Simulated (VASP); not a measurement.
Here is a VASP 6.6.1 calculation.

The input INCAR:

```
SYSTEM = Rh
ALGO = Normal
EDIFF = 1E-8
ENCUT = 600
GGA = PS
IBRION = 6
ISIF = 3
ISMEAR = -1
LASPH = .True.
LCHARG = .False.
LREAL = .False.
LWAVE = .False.
NBANDS = 14
NELM = 80
NFREE = 2
NSW = 1
POTIM = 0.015
PREC = Accurate
SIGMA = 0.1
```

File KPOINTS:

```
k-points
0
Gamma
  28 28 28
  0 0 0
```

File POSCAR:

```
Rh
1.0
    0.0000000000      1.8711181935      1.8711181935
    1.8711181935      0.0000000000      1.8711181935
    1.8711181935      1.8711181935      0.0000000000
Rh
1
Direct
    0.0000000000      0.0000000000      0.0000000000
```

Potentials or basis: VASP PAW PBE potentials, release 64 (Rh_pv).

Run with:

```sh
$ cat potpaw_PBE.64/Rh_pv/POTCAR > POTCAR
$ mpirun -np 1 vasp_std > vasp.out
```

Problem. What does it give for the elastic constants C11, C12, C44?

Solution. 532, 250, 236 GPa.

Problem. Estimate the Voigt bulk modulus.

Solution. 344 GPa.

Clamped-ion elastic tensor (GPa):
```
532 250 250   0   0   0
250 532 250   0   0   0
250 250 532   0   0   0
  0   0   0 236   0   0
  0   0   0   0 236   0
  0   0   0   0   0 236
```

Note on the elastic constants: the cell is under a pressure of 9.8 GPa, the mean of the first three numbers on OUTCAR's first "in kB" line. With IBRION = 6, VASP's tables follow a convention in which the nine constants of the upper-left block (C11, C12, …, C33) lack the cell's pressure, while stability, moduli and sound speeds follow from the slopes of stress against strain, which include it. So 9.8 GPa was added to those nine, and the others, such as C44, are unchanged. That makes C11 532 GPa in place of 523, and the Voigt bulk modulus 344 GPa in place of 334.

Caveat: the cell is under stress, which shifts elastic constants; the PAW data sets were made with another functional, which shifts forces and pressure a little.

Cost: the PBEsol elastic-constant run behind this took 2 h of wall time on one MPI rank of virtual AMD Turin. The host was shared with other jobs, which can slow a run.
